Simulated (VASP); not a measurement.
# CoSi2 (Fm-3m) in VASP: further runs

CoSi2 is run at these levels: LDA; tasks: relaxation of cell and atoms, single point.

All numbers are computed with VASP 6.6.1; they aren't measurements. Logs are shortened: lines on timing, memory, paths and dates and some standing lists are left out, and cuts for length are marked.

## Step 1: The cell of the first run

The structure is cubic, space group Fm-3m (No. 225). The conventional cell has a = 5.356 Å, b = 5.356 Å, c = 5.356 Å, α = 90.00°, β = 90.00°, γ = 90.00°. Within 3.1 Å of Co (site symmetry m-3m) lie 8 Si at 2.32 Å. Si (site symmetry -43m) has 4 Co at 2.32 Å and 6 Si at 2.68 Å within 3.1 Å.

## Step 2: Relaxation of cell and atoms, LDA

INCAR

```
SYSTEM = CoSi2
PREC = Accurate
ENCUT = 600
EDIFF = 1E-7
ISMEAR = 0
SIGMA = 0.1
LREAL = .FALSE.
LASPH = .TRUE.
NELM = 120
ALGO = Normal
ISIF = 3
LWAVE = .FALSE.
LCHARG = .FALSE.
GGA = CA
IBRION = 2
NSW = 100
EDIFFG = -0.05
GGA_COMPAT = .FALSE.
NELMIN = 4
```

KPOINTS

```
Automatic mesh
0
G
  6 6 6
  0 0 0
```

POSCAR

```
CoSi2
1.0
    0.0000000000      2.6780000000      2.6780000000
    2.6780000000      0.0000000000      2.6780000000
    2.6780000000      2.6780000000      0.0000000000
Co Si
1 2
Direct
    0.0000000000      0.0000000000      0.0000000000
    0.2500000000      0.2500000000      0.2500000000
    0.7500000000      0.7500000000      0.7500000000
```

Potentials or basis: VASP PAW LDA potentials, release 64 (Co, Si).

Run with:

```bash
$ cat potpaw_LDA.64/Co/POTCAR potpaw_LDA.64/Si/POTCAR > POTCAR
$ mpirun -np 1 vasp_std > vasp.out
```

OUTCAR:

```text
SYSTEM = CoSi2
   PREC = Accurate
   ENCUT = 600
   EDIFF = 1E-7
   ISMEAR = 0
   LREAL = .FALSE.
   LASPH = .TRUE.
   NELM = 120
   ISIF = 3
   GGA = CA
   IBRION = 2
   NSW = 100
   EDIFFG = -0.05
   NELMIN = 4

 ion  position               nearest neighbor table
   1  0.000  0.000  0.000-   3 2.32   2 2.32   3 2.32   2 2.32   3 2.32   3 2.32   2 2.32   2 2.32

   2  0.250  0.250  0.250-   1 2.32   1 2.32   1 2.32   1 2.32   3 2.68   3 2.68   3 2.68   3 2.68
                             3 2.68   3 2.68
   3  0.750  0.750  0.750-   1 2.32   1 2.32   1 2.32   1 2.32   2 2.68   2 2.68   2 2.68   2 2.68
                             2 2.68   2 2.68

  LATTYP: Found a face centered cubic cell.
 ALAT       =     5.3560000000

  Lattice vectors:

 A1 = (   0.0000000000,   2.6780000000,   2.6780000000)
 A2 = (   2.6780000000,   0.0000000000,   2.6780000000)
 A3 = (   2.6780000000,   2.6780000000,   0.0000000000)

Analysis of symmetry for initial positions (statically):
=====================================================================
 Subroutine PRICEL returns:
 Original cell was already a primitive cell.

 Routine SETGRP: Setting up the symmetry group for a
 face centered cubic supercell.

 Subroutine GETGRP returns: Found 48 space group operations
 (whereof 48 operations were pure point group operations)
 out of a pool of 48 trial point group operations.

The static configuration has the point symmetry O_h .

Analysis of symmetry for dynamics (positions and initial velocities):
=====================================================================
 Subroutine PRICEL returns:
 Original cell was already a primitive cell.

 Routine SETGRP: Setting up the symmetry group for a
 face centered cubic supercell.

 Subroutine GETGRP returns: Found 48 space group operations
 (whereof 48 operations were pure point group operations)
 out of a pool of 48 trial point group operations.

The dynamic configuration has the point symmetry O_h .

 Subroutine INISYM returns: Found 48 space group operations
 (whereof 48 operations are pure point group operations),
 and found     1 'primitive' translations

----------------------------------------------------------------------------------------

                                     Primitive cell

  volume of cell :      38.4115

[... 72 lines left out ...]
   PREC   = accura    normal or accurate (medium, high low for compatibility)
   ISTART =      0    job   : 0-new  1-cont  2-samecut
   ICHARG =      2    charge: 1-file 2-atom 10-const
   ISPIN  =      1    spin polarized calculation?
   LNONCOLLINEAR =      F non collinear calculations
   LSORBIT =      F    spin-orbit coupling
   LASPH  =      T    aspherical Exc in radial PAW
   ENCUT  =  600.0 eV  44.10 Ry    6.64 a.u.   7.56  7.56  7.56*2*pi/ulx,y,z
   NELM   =    120;   NELMIN=  4; NELMDL= -5     # of ELM steps
   EDIFF  = 0.1E-06   stopping-criterion for ELM
   LREAL  =      F    real-space projection
   EDIFFG = -.5E-01   stopping-criterion for IOM
   NSW    =    100    number of steps for IOM
   IBRION =      2    ionic relax: 0-MD 1-quasi-New 2-CG
   NFREE  =      1    steps in history (QN), initial steepest desc. (CG)
   ISIF   =      3    stress and relaxation
   ISYM   =      2    0-nonsym 1-usesym 2-fastsym
   POTIM  = 0.5000    time-step for ionic-motion
   TEBEG  =    0.0;   TEEND  =   0.0 temperature during run
   PSTRESS=    0.0 pullay stress
   NELECT =      17.0000    total number of electrons
   NUPDOWN=      -1.0000    fix difference up-down
   EMIN   =  10.00;   EMAX   =-10.00  energy-range for DOS
   EFERMI =   0.00;   METHOD = LEGACY
   ISMEAR =     0;   SIGMA  =   0.10  broadening in eV -4-tet -1-fermi 0-gaus
   EFERMI_NEDOS =   21; number of points for ismear=-14 and -15
   IALGO  =     38    algorithm
   IMIX   =      4    mixing-type and parameters
     AMIX     =   0.40;   BMIX     =  1.00
     AMIX_MAG =   1.60;   BMIX_MAG =  1.00
  volume/ion in A,a.u.               =      12.80        86.40
  Fermi-wavevector in a.u.,A,eV,Ry     =   1.247586  2.357596 21.177078  1.556471
  Thomas-Fermi vector in A             =   2.381712
   LORBIT       =      0    0 simple, 1 ext, 2 COOP (PROOUT), +10 PAW based schemes
   GGA     = CA    functional components
   LHFCALC =     F    Hartree Fock is set to
   AEXX    =    0.0000 exact exchange contribution
   IVDW    =     0    specifies the selected vdW correction
   LEPSILON=     F    determine dielectric tensor
   LRPA    =     F    only Hartree local field effects (RPA)
 conjugate gradient relaxation of ions
 non-spin polarized calculation
 Gauss-broadening in eV      SIGMA  =   0.10
  energy-cutoff  :      600.00
  volume of cell :       38.41
 maximum number of plane-waves:      1303
   NGX = 15   NGY = 15   NGZ = 15

--------------------------------------- Ionic step        1  -------------------------------------------

 number of electron      17.0000005 magnetization

 Free energy of the ion-electron system (eV)
  ---------------------------------------------------
  ext. energy  EPLUGINS =         0.00000000
  ---------------------------------------------------
  free energy    TOTEN  =       -21.87986899 eV

  energy without entropy =      -21.87081678  energy(sigma->0) =      -21.87534289

------------------------ aborting loop because EDIFF is reached ----------------------------------------

  FORCE on cell =-STRESS in cart. coord.  units (eV):
  Direction    XX          YY          ZZ          XY          YZ          ZX
  --------------------------------------------------------------------------------------
  -------------------------------------------------------------------------------------
  Total       -1.9842225     -1.9842225     -1.9842225      0.0000000      0.0000000      0.0000000
  in kB      -82.7635762    -82.7635762    -82.7635762      0.0000000      0.0000000      0.0000000
  external PRESSURE =     -82.7635762 kB  Pullay stress =       0.0000000 kB
[... 61 lines left out ...]
--------------------------------------- Ionic step        3  -------------------------------------------

 number of electron      16.9999996 magnetization

 Free energy of the ion-electron system (eV)
  ---------------------------------------------------
  ext. energy  EPLUGINS =         0.00000000
  ---------------------------------------------------
  free energy    TOTEN  =       -21.92522185 eV

  energy without entropy =      -21.91661744  energy(sigma->0) =      -21.92091964

 E-fermi :  10.7585     XC(G=0): -12.1120

 val. band max:       10.3522261556   @ k =  -0.1667   0.1667   0.0000
 cond. band min:      10.7724324570   @ k =  -0.3333   0.1667   0.0000
 fundamental gap:      0.4202063015
 Fermi energy:        10.7585141298

 k-point     1 :       0.0000    0.0000    0.0000
  band No.  band energies     occupation
      1      -2.8104      2.00000
      2       6.3145      2.00000
      3       6.3145      2.00000
      4       6.3145      2.00000
      5       8.5511      2.00000
      6       8.5511      2.00000
      7      11.7215      0.00000
      8      14.0882      0.00000
      9      14.0882      0.00000
     10      14.0882      0.00000
     11      14.2020      0.00000
     12      14.2020      0.00000
[... 253 lines left out ...]
  FREE ENERGIE OF THE ION-ELECTRON SYSTEM (eV)
  ---------------------------------------------------
  free  energy   TOTEN  =       -21.9252218496 eV

  energy  without entropy=      -21.9166174377  energy(sigma->0) =      -21.92091964

 reached required accuracy - stopping structural energy minimisation
```

OSZICAR:

```text
N       E                     dE             d eps       ncg     rms          rms(c)
DAV:   1     0.711930577824E+02    0.71193E+02   -0.77371E+03   384   0.153E+03
DAV:   2    -0.183611585701E+02   -0.89554E+02   -0.83607E+02   384   0.270E+02
DAV:   3    -0.231473267260E+02   -0.47862E+01   -0.46577E+01   504   0.713E+01
[... 29 lines left out ...]
DAV:   5    -0.219254047550E+02    0.81023E-02   -0.11401E-02   564   0.198E+00    0.202E-01
DAV:   6    -0.219252417017E+02    0.16305E-03   -0.67578E-04   492   0.258E-01    0.102E-01
DAV:   7    -0.219252242049E+02    0.17497E-04   -0.21685E-05   584   0.775E-02    0.508E-02
DAV:   8    -0.219252218986E+02    0.23063E-05   -0.65426E-06   580   0.337E-02    0.515E-03
DAV:   9    -0.219252218496E+02    0.48962E-07   -0.60598E-07   460   0.938E-03
   3 F= -.21925222E+02 E0= -.21920920E+02  d E =-.453529E-01
```

Wall time 28 s (1 thread of Intel Xeon 8481C, shared host); peak memory 0.16 GiB.

What came out:

```yaml
Free_energy: -21.9252 eV
Relaxed_volume: 12.25 Å³/atom
Relaxed_cell: a = 3.732 Å, b = 3.732 Å, c = 3.732 Å, α = 60.00°, β = 60.00°, γ = 60.00°
Space_group_after_relaxing_to_0.1_Å: Fm-3m (No. 225)
Energy_gained_by_relaxing: 15.1 meV/atom
Ionic_steps: 3
Pressure_after_relaxing: -0.2 GPa
Band_gap_on_the_k_mesh: zero (an odd number of electrons rules out a gap without spin polarisation)
```

Step by step:
| step | energy change (eV) | largest force (eV/Å) | pressure (GPa) | volume (Å³) |
| --- | --- | --- | --- | --- |
| 1 | 0.0000 | 0.0000 | -8.28 | 38.41 |
| 2 | 0.0211 | 0.0000 | 11.84 | 34.85 |
| 3 | -0.0454 | 0.0000 | -0.16 | 36.75 |

Final structure:
```xyz
3
Lattice="0.0000 2.6387 2.6387 2.6387 0.0000 2.6387 2.6387 2.6387 0.0000" Properties=species:S:1:pos:R:3 pbc="T T T"
Co    0.0000    0.0000    0.0000
Si    1.3194    1.3194    1.3194
Si    3.9581    3.9581    3.9581
```

Levels at points of the mesh, in eV from the Fermi level:
| k point | band 7 | band 8 | band 9 | band 10 | band 11 | band 12 |
| --- | --- | --- | --- | --- | --- | --- |
| (0.00, 0.00, 0.00) | 0.96 | 3.33 | 3.33 | 3.33 | 3.44 | 3.44 |
| (0.50, 0.00, 0.00) | -1.92 | -0.62 | -0.62 | 2.63 | 3.41 | 3.41 |
| (0.50, 0.50, 0.00) | -2.27 | -2.20 | -1.59 | 1.58 | 2.79 | 8.51 |

Caveat: an odd number of electrons without spin polarisation forces a metal; a magnetic or distorted state may lie lower.

## Step 3: Single point, LDA

This run uses another cell than the first one, of 12.21 Å³/atom.

INCAR

```
PREC = Accurate
ENCUT = 600
EDIFF = 1E-6
ISMEAR = 0
SIGMA = 0.1
LREAL = False
LASPH = True
NELM = 120
ALGO = Normal
ISIF = 2
LWAVE = False
LCHARG = True
LELF = True
LVHAR = True
NBANDS = 16
GGA_COMPAT = False
```

KPOINTS

```
Automatic mesh
0
Gamma
  6 6 6
```

POSCAR

```
CoSi2
1.0
    0.0000000000      2.6358306866      2.6358306866
    2.6358306866      0.0000000000      2.6358306866
    2.6358306866      2.6358306866      0.0000000000
Co Si
1 2
Direct
    0.0000000000      0.0000000000      0.0000000000
    0.2500000000      0.2500000000      0.2500000000
    0.7500000000      0.7500000000      0.7500000000
```

Potentials or basis: VASP PAW LDA potentials, release 64 (Co, Si).

Run with:

```bash
$ cat potpaw_LDA.64/Co/POTCAR potpaw_LDA.64/Si/POTCAR > POTCAR
$ mpirun -np 1 vasp_std > vasp.out
```

It took 15 s on 1 thread of Intel Xeon 8481C, shared host; peak memory 0.15 GiB.

It converged, with:

```yaml
Free_energy: -21.9246 eV
Pressure: 0.4 GPa
Band_gap_on_the_k_mesh: zero (an odd number of electrons rules out a gap without spin polarisation)
```

Levels at points of the mesh, in eV from the Fermi level:
```tsv
k point	band 7	band 8	band 9	band 10	band 11	band 12
(0.00, 0.00, 0.00)	1.00	3.33	3.33	3.33	3.46	3.46
(0.50, 0.00, 0.00)	-1.93	-0.62	-0.62	2.64	3.42	3.42
(0.50, 0.50, 0.00)	-2.28	-2.21	-1.60	1.59	2.79	8.51
```

Caveat: an odd number of electrons without spin polarisation forces a metal; a magnetic or distorted state may lie lower. Spin polarisation is off, so any magnetic state and its effect on volume and gap are missing.

The gap in the log of VASP goes by the Fermi energy; the results here count the filled bands.